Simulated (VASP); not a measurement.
# Ti25O47 (a cell with a defect) in VASP: single point with PBEsol

Aim: the single point of Ti25O47 (a cell with a defect) with PBEsol.

Program: VASP 6.6.1. These are calculated values, not measurements. Logs are shortened: lines on timing, memory, paths and dates and some standing lists are left out, and cuts for length are marked.

### 1 The cell of the first run

The cell holds a defect, 72 atoms: a = 9.183 Å, b = 9.183 Å, c = 8.817 Å, α = 90.00°, β = 90.00°, γ = 90.00°.

### 2 Single point, PBEsol

INCAR reads:

```
SYSTEM = Ti25O47
  PREC = Accurate
  ENCUT = 520
  EDIFF = 1E-6
  ISMEAR = -1
  SIGMA = 0.05
  LREAL = Auto
  LASPH = .TRUE.
  NELM = 120
  ALGO = Normal
  ISIF = 2
  LWAVE = .FALSE.
  LCHARG = .FALSE.
  GGA = PS
  NBANDS = 333
  NELECT = 580.0
  ISYM = 0
  GGA_COMPAT = .FALSE.
```

KPOINTS reads:

```
Automatic mesh
0
Gamma
  1 1 1
  0.25 0.25 0.25
```

POSCAR reads:

```
Ti25O47
1.0
    9.1828280000      0.0000000000      0.0000000000
    0.0000000000      9.1828280000      0.0000000000
    0.0000000000      0.0000000000      8.8166120000
Ti O
25 47
Direct
    0.9961620000      0.0221270000      0.0048170000
    0.9949390000      0.9809690000      0.3252410000
    0.0249780000      0.0033330000      0.6691040000
    0.0002630000      0.4928110000      0.9985230000
    0.0031370000      0.5037150000      0.3287410000
    0.9999800000      0.4932020000      0.6633630000
    0.5050060000      0.9995970000      0.9987250000
    0.4997210000      0.0000590000      0.3330000000
    0.4968120000      0.9873810000      0.6641470000
    0.5066420000      0.5100240000      0.9856740000
    0.4838680000      0.5124850000      0.2996660000
    0.4114820000      0.5828090000      0.6624670000
    0.2543920000      0.2485020000      0.1612800000
    0.2516980000      0.2459570000      0.4866830000
    0.2658550000      0.2574630000      0.8304210000
    0.2475510000      0.7646160000      0.1639590000
    0.2392150000      0.7525020000      0.4918050000
    0.2312030000      0.7557920000      0.8451960000
    0.7442300000      0.2620280000      0.1702840000
    0.7778690000      0.2201670000      0.4916260000
    0.7588050000      0.2316820000      0.8417730000
    0.7445100000      0.7436280000      0.1732660000
    0.7449450000      0.7360940000      0.5088400000
    0.7690840000      0.7608690000      0.8454540000
    0.5964870000      0.3970170000      0.6740540000
    0.1554710000      0.1563590000      0.9939760000
    0.1586780000      0.1519280000      0.3300860000
    0.1614770000      0.1535450000      0.6640020000
    0.1427570000      0.6568650000      0.0026740000
    0.1428990000      0.6591760000      0.3253710000
    0.1696790000      0.6378510000      0.6663120000
    0.6624720000      0.1377640000      0.0055930000
    0.6500380000      0.1566750000      0.3360260000
    0.6401130000      0.1728000000      0.6535650000
    0.6578220000      0.6539500000      0.9950910000
    0.6526630000      0.6395620000      0.3286170000
    0.6310100000      0.6108550000      0.6415280000
    0.3520350000      0.3510240000      0.9961230000
    0.3583780000      0.3462860000      0.3324480000
    0.3750950000      0.3650780000      0.6634440000
    0.3384760000      0.8602770000      0.0007420000
    0.3414630000      0.8567510000      0.3277680000
    0.3575570000      0.8317250000      0.6635660000
    0.8631310000      0.3333740000      0.0031920000
    0.8449500000      0.3485460000      0.3371510000
    0.8247870000      0.3596320000      0.6539910000
    0.8513820000      0.8523640000      0.0024970000
    0.8488970000      0.8391430000      0.3336140000
    0.8437310000      0.8358140000      0.6626150000
    0.1042160000      0.4030600000      0.1677240000
    0.0999810000      0.3978000000      0.4980210000
    0.1007050000      0.3973930000      0.8259840000
    0.0948810000      0.9078320000      0.1577220000
    0.1015070000      0.9023090000      0.4972350000
    0.0947330000      0.9046210000      0.8345430000
    0.5997860000      0.4025160000      0.1630580000
    0.6219010000      0.3822260000      0.8758440000
    0.5960400000      0.8954640000      0.1682020000
    0.6006530000      0.8981870000      0.4959970000
    0.6020770000      0.8996630000      0.8280560000
    0.4086010000      0.1013550000      0.1623440000
    0.4019350000      0.0936730000      0.5004610000
    0.4070210000      0.0986010000      0.8290140000
    0.3940850000      0.6045970000      0.1533390000
    0.3927780000      0.6091480000      0.4560740000
    0.3914930000      0.6256730000      0.8664840000
    0.9039920000      0.0982070000      0.1752910000
    0.9104340000      0.0834250000      0.5002480000
    0.9070870000      0.0925610000      0.8196350000
    0.8991410000      0.5897750000      0.1622630000
    0.9063940000      0.5978930000      0.4994340000
    0.9031090000      0.5937500000      0.8304110000
```

Potentials or basis: VASP PAW PBE potentials, release 64 (Ti_sv, O).

The run is started by

```
> cat potpaw_PBE.64/Ti_sv/POTCAR potpaw_PBE.64/O/POTCAR > POTCAR
> mpirun -np 1 vasp_std > vasp.out
```

OUTCAR:

```text
SYSTEM = Ti25O47
   PREC = Accurate
   ENCUT = 520
   EDIFF = 1E-6
   ISMEAR = -1
   LREAL = Auto
   LASPH = .TRUE.
   NELM = 120
   ISIF = 2
   GGA = PS
   NELECT = 580.0
   ISYM = 0

 ion  position               nearest neighbor table
   1  0.996  0.022  0.005-  67 1.86  26 1.92  53 1.93  69 1.94  47 2.05  55 2.06   2 2.85
   2  0.995  0.981  0.325-  53 1.86  48 1.87  67 1.90  54 1.94  68 1.97  27 2.17   1 2.85
   3  0.025  0.003  0.669-  55 1.83  28 1.86  69 1.90  54 1.91  68 1.97  49 2.27
   4  0.000  0.493  0.999-  44 1.93  70 1.93  50 1.95  72 1.96  52 1.98  29 2.00   5 2.91
   5  0.003  0.504  0.329-  30 1.92  70 1.92  50 1.93  71 1.95  51 1.99  45 2.04   4 2.91
   6  1.000  0.493  0.663-  52 1.92  51 1.93  71 1.94  72 1.95  46 2.02  31 2.05
   7  0.505  1.000  0.999-  32 1.92  61 1.93  58 1.96  63 1.97  60 1.98  41 1.99
   8  0.500  0.000  0.333-  62 1.93  59 1.95  58 1.95  61 1.96  42 1.96  33 1.99
   9  0.497  0.987  0.664-  60 1.92  43 1.92  59 1.94  62 1.95  63 1.96  34 2.15
  10  0.507  0.510  0.986-  66 1.83  57 1.85  35 1.92  64 2.00  56 2.04  38 2.04  11 2.78
  11  0.484  0.512  0.300-  64 1.75  65 1.84  56 1.90  39 1.93  36 1.96  10 2.78
  12  0.411  0.583  0.662-  65 1.84  66 1.85  40 2.03  37 2.04  31 2.28  43 2.34  25 2.41  17 2.68
                            18 2.80
  13  0.254  0.249  0.161-  26 1.93  27 1.94  38 1.95  61 1.96  50 1.98  39 2.00  14 2.87  15 2.92

  14  0.252  0.246  0.487-  27 1.84  39 1.91  28 1.96  62 1.97  51 1.97  40 2.22  13 2.87
  15  0.266  0.257  0.830-  38 1.87  63 1.95  52 1.99  26 1.99  28 2.00  40 2.04  13 2.92
  16  0.248  0.765  0.164-  41 1.88  42 1.88  53 1.92  30 1.97  29 1.98  64 1.99  18 2.82  17 2.89
[... 39 lines left out ...]
  50  0.104  0.403  0.168-   5 1.93   4 1.95  13 1.98
  51  0.100  0.398  0.498-   6 1.93  14 1.97   5 1.99
  52  0.101  0.397  0.826-   6 1.92   4 1.98  15 1.99
[... 18 lines left out ...]
  71  0.906  0.598  0.499-   6 1.94   5 1.95  23 1.95
  72  0.903  0.594  0.830-   6 1.95   4 1.96  24 1.97

IMPORTANT INFORMATION: All symmetrisations will be switched off!
NOSYMM: (Re-)initialisation of all symmetry stuff for point group C_1.

----------------------------------------------------------------------------------------

                                     Primitive cell

  volume of cell :     743.4549

  direct lattice vectors                    reciprocal lattice vectors
     9.182828000  0.000000000  0.000000000     0.108898914  0.000000000  0.000000000
     0.000000000  9.182828000  0.000000000     0.000000000  0.108898914  0.000000000
     0.000000000  0.000000000  8.816612000     0.000000000  0.000000000  0.113422253

  length of vectors
     9.182828000  9.182828000  8.816612000     0.108898914  0.108898914  0.113422253

  position of ions in fractional coordinates (direct lattice)
     0.996162000  0.022127000  0.004817000
     0.994939000  0.980969000  0.325241000
     0.024978000  0.003333000  0.669104000
     0.000263000  0.492811000  0.998523000
     0.003137000  0.503715000  0.328741000
     0.999980000  0.493202000  0.663363000
[... 64 lines left out ...]
     0.906394000  0.597893000  0.499434000
     0.903109000  0.593750000  0.830411000

  ion indices of the primitive-cell ions
   primitive index   ion index
                 1           1
                 2           2
                 3           3
                 4           4
                 5           5
                 6           6
[... 64 lines left out ...]
                71          71
                72          72

----------------------------------------------------------------------------------------

 KPOINTS: Automatic mesh

Automatic generation of k-mesh.
 Grid dimensions read from file:
 generate k-points for:    1    1    1

 Generating k-lattice:

  Cartesian coordinates                     Fractional coordinates (reciprocal lattice)
     0.108898914  0.000000000  0.000000000     1.000000000  0.000000000  0.000000000
     0.000000000  0.108898914  0.000000000     0.000000000  1.000000000  0.000000000
     0.000000000  0.000000000  0.113422253     0.000000000  0.000000000  1.000000000

  Length of vectors
     0.108898914  0.108898914  0.113422253

  Shift w.r.t. Gamma in fractional coordinates (k-lattice)
     0.250000000  0.250000000  0.250000000

 Subroutine IBZKPT returns following result:
 ===========================================

 Found      4 irreducible k-points:

 Following reciprocal coordinates:
            Coordinates               Weight
  0.250000  0.250000  0.250000      2.000000
 -0.250000  0.250000  0.250000      2.000000
 -0.250000 -0.250000  0.250000      2.000000
  0.250000 -0.250000  0.250000      2.000000
   k-points           NKPTS =      4   k-points in BZ     NKDIM =      4   number of bands    NBANDS=    333
   number of dos      NEDOS =    301   number of ions     NIONS =     72
   total plane-waves  NPLWV = 343000
   dimension x,y,z NGX =    70 NGY =   70 NGZ =   70
   dimension x,y,z NGXF=   140 NGYF=  140 NGZF=  140
   ions per type =              25  47
   NGX,Y,Z   is equivalent  to a cutoff of  12.67, 12.67, 13.20 a.u.
   NGXF,Y,Z  is equivalent  to a cutoff of  25.35, 25.35, 26.40 a.u.
 SYSTEM =  Ti25O47
   PREC   = accura    normal or accurate (medium, high low for compatibility)
   ISTART =      0    job   : 0-new  1-cont  2-samecut
   ICHARG =      2    charge: 1-file 2-atom 10-const
   ISPIN  =      1    spin polarized calculation?
   LNONCOLLINEAR =      F non collinear calculations
   LSORBIT =      F    spin-orbit coupling
   LASPH  =      T    aspherical Exc in radial PAW
   ENCUT  =  520.0 eV  38.22 Ry    6.18 a.u.  17.07 17.07 16.39*2*pi/ulx,y,z
   NELM   =    120;   NELMIN=  2; NELMDL= -5     # of ELM steps
   EDIFF  = 0.1E-05   stopping-criterion for ELM
   LREAL  =      T    real-space projection
   EDIFFG = 0.1E-04   stopping-criterion for IOM
   NSW    =      0    number of steps for IOM
   IBRION =     -1    ionic relax: 0-MD 1-quasi-New 2-CG
   NFREE  =      0    steps in history (QN), initial steepest desc. (CG)
   ISIF   =      2    stress and relaxation
   ISYM   =      0    0-nonsym 1-usesym 2-fastsym
   POTIM  = 0.5000    time-step for ionic-motion
   TEBEG  =    0.0;   TEEND  =   0.0 temperature during run
   PSTRESS=    0.0 pullay stress
   NELECT =     580.0000    total number of electrons
   NUPDOWN=      -1.0000    fix difference up-down
   EMIN   =  10.00;   EMAX   =-10.00  energy-range for DOS
   EFERMI =   0.00;   METHOD = LEGACY
   ISMEAR =    -1;   SIGMA  =   0.05  broadening in eV -4-tet -1-fermi 0-gaus
   EFERMI_NEDOS =   21; number of points for ismear=-14 and -15
   IALGO  =     38    algorithm
   IMIX   =      4    mixing-type and parameters
     AMIX     =   0.40;   BMIX     =  1.00
     AMIX_MAG =   1.60;   BMIX_MAG =  1.00
  volume/ion in A,a.u.               =      10.33        69.68
  Fermi-wavevector in a.u.,A,eV,Ry     =   1.507067  2.847944 30.902254  2.271252
  Thomas-Fermi vector in A             =   2.617702
   LORBIT       =      0    0 simple, 1 ext, 2 COOP (PROOUT), +10 PAW based schemes
   GGA     = PS    functional components
   LHFCALC =     F    Hartree Fock is set to
   AEXX    =    0.0000 exact exchange contribution
   IVDW    =     0    specifies the selected vdW correction
   LEPSILON=     F    determine dielectric tensor
   LRPA    =     F    only Hartree local field effects (RPA)
 non-spin polarized calculation
  energy-cutoff  :      520.00
  volume of cell :      743.45
 maximum number of plane-waves:     20027
 NGX is ok and might be reduce to    70

 number of electron     580.0000012 magnetization

 Free energy of the ion-electron system (eV)
  ---------------------------------------------------
  ext. energy  EPLUGINS =         0.00000000
  ---------------------------------------------------
  free energy    TOTEN  =      -684.83554898 eV

  energy without entropy =     -684.76054330  energy(sigma->0) =     -684.79804614

 E-fermi :   6.9767     XC(G=0): -11.7449

 val. band max:        6.8646681180   @ k =  -0.2500  -0.2500   0.2500
 cond. band min:       7.0924076885   @ k =  -0.2500  -0.2500   0.2500
 fundamental gap:      0.2277395706
 Fermi energy:         6.9767430410

 k-point     1 :       0.2500    0.2500    0.2500
  band No.  band energies     occupation
      1     -51.5575      2.00000
      2     -51.5265      2.00000
      3     -51.5192      2.00000
      4     -51.4988      2.00000
      5     -51.4821      2.00000
      6     -51.4667      2.00000
[... 1209 lines left out ...]
    301       7.5166      0.00004
    302       7.5538      0.00002
 [bands above 302 left out]

------------------------ aborting loop because EDIFF is reached ----------------------------------------

  FORCE on cell =-STRESS in cart. coord.  units (eV):
  Direction    XX          YY          ZZ          XY          YZ          ZX
  --------------------------------------------------------------------------------------
  -------------------------------------------------------------------------------------
  Total       -3.2250712     -3.2256193     17.8396662    -21.2054402      0.7217742      2.2358199
  in kB       -6.9501673     -6.9513486     38.4452489    -45.6986369      1.5554545      4.8182882
  external PRESSURE =       8.1812443 kB  Pullay stress =       0.0000000 kB

 VOLUME and BASIS-vectors are now :
 -----------------------------------------------------------------------------
  energy-cutoff  :      520.00
  volume of cell :      743.45
      direct lattice vectors                 reciprocal lattice vectors
     9.182828000  0.000000000  0.000000000     0.108898914  0.000000000  0.000000000
     0.000000000  9.182828000  0.000000000     0.000000000  0.108898914  0.000000000
     0.000000000  0.000000000  8.816612000     0.000000000  0.000000000  0.113422253

 POSITION                                       TOTAL-FORCE (eV/Angst)
 -----------------------------------------------------------------------------------
      9.14758      0.20319      0.04247        -0.032793      0.045919     -0.074575
      9.13635      9.00807      2.86752         0.054135      0.006851      0.027078
      0.22937      0.03061      5.89923        -0.024424     -0.091944     -0.199423
      0.00242      4.52540      8.80359         0.013439      0.024612     -0.007404
      0.02881      4.62553      2.89838        -0.004217     -0.030769      0.004909
      9.18264      4.52899      5.84861         0.016215      0.028744      0.000020
[... 64 lines left out ...]
      8.32326      5.49035      4.40332        -0.042181      0.004781      0.029301
      8.29309      5.45230      7.32141         0.006107      0.011544      0.010497
 -----------------------------------------------------------------------------------
    total drift:                               -0.013302      0.042350     -0.030137

  FREE ENERGIE OF THE ION-ELECTRON SYSTEM (eV)
  ---------------------------------------------------
  free  energy   TOTEN  =      -684.8355489794 eV

  energy  without entropy=     -684.7605433025  energy(sigma->0) =     -684.79804614
```

It took 1.8 h on 1 thread of AMD EPYC 9755, shared host; peak memory 1 GiB.

Results:

```yaml
Free_energy: -684.8355 eV
Largest_force: 0.312 eV/Å
```

Forces on the atoms (eV/Å):
```
Ti  -0.033  0.046 -0.075
Ti   0.054  0.007  0.027
Ti  -0.024 -0.092 -0.199
Ti   0.013  0.025 -0.007
Ti  -0.004 -0.031  0.005
Ti   0.016  0.029  0.000
Ti  -0.039 -0.064  0.000
Ti   0.016 -0.017 -0.047
Ti   0.020  0.068 -0.013
Ti   0.015 -0.046 -0.006
Ti   0.100 -0.137  0.156
Ti  -0.056  0.077  0.033
Ti  -0.003  0.037  0.049
Ti  -0.015  0.020 -0.021
Ti  -0.050 -0.015  0.044
Ti  -0.023 -0.022  0.001
Ti   0.065  0.080 -0.123
Ti  -0.040 -0.025 -0.173
Ti   0.043 -0.064  0.007
Ti  -0.122  0.068 -0.060
Ti   0.043 -0.096  0.058
Ti   0.011 -0.014 -0.046
Ti   0.044  0.025 -0.109
Ti  -0.070 -0.088 -0.093
Ti   0.088  0.001 -0.300
O   -0.021 -0.059 -0.043
O   -0.082 -0.060  0.002
O   -0.001 -0.014  0.042
O   -0.039 -0.046  0.023
O   -0.015 -0.011 -0.007
O    0.026 -0.029 -0.033
O    0.033  0.021 -0.023
O    0.004 -0.009 -0.003
O   -0.049  0.033  0.075
O   -0.056 -0.048 -0.023
O   -0.056 -0.079  0.055
O   -0.087 -0.029  0.059
O    0.056  0.075 -0.028
O    0.074  0.020  0.024
O    0.055  0.032 -0.046
O    0.055  0.060 -0.011
O    0.018  0.010  0.034
O   -0.008 -0.085 -0.048
O   -0.003 -0.025 -0.063
O    0.015  0.045  0.042
O   -0.016 -0.026  0.033
O    0.098  0.083  0.075
O    0.005  0.035  0.017
O    0.081  0.083  0.016
O    0.006 -0.028 -0.004
O    0.010 -0.007  0.008
O    0.033 -0.026  0.019
O   -0.014 -0.018 -0.046
O   -0.061  0.005  0.121
O    0.011  0.063  0.222
O   -0.069  0.078 -0.022
O   -0.025  0.025  0.089
O    0.005  0.031 -0.005
O    0.001 -0.033  0.039
O    0.054 -0.034  0.025
O   -0.004 -0.011  0.010
O   -0.025  0.028  0.020
O   -0.001  0.022  0.003
O   -0.012  0.070 -0.105
O   -0.092  0.042  0.022
O    0.031 -0.020  0.153
O   -0.029  0.018  0.034
O    0.090 -0.003  0.046
O    0.006 -0.001  0.051
O   -0.015  0.032  0.003
O   -0.042  0.005  0.029
O    0.006  0.012  0.010
```

Caveat: the cell carries a net charge on a neutralising background, which shifts energy and pressure; the cell is charged against a uniform background, so pressure and absolute levels hang on convention; the PAW data sets were made with another functional, which shifts forces and pressure a little.
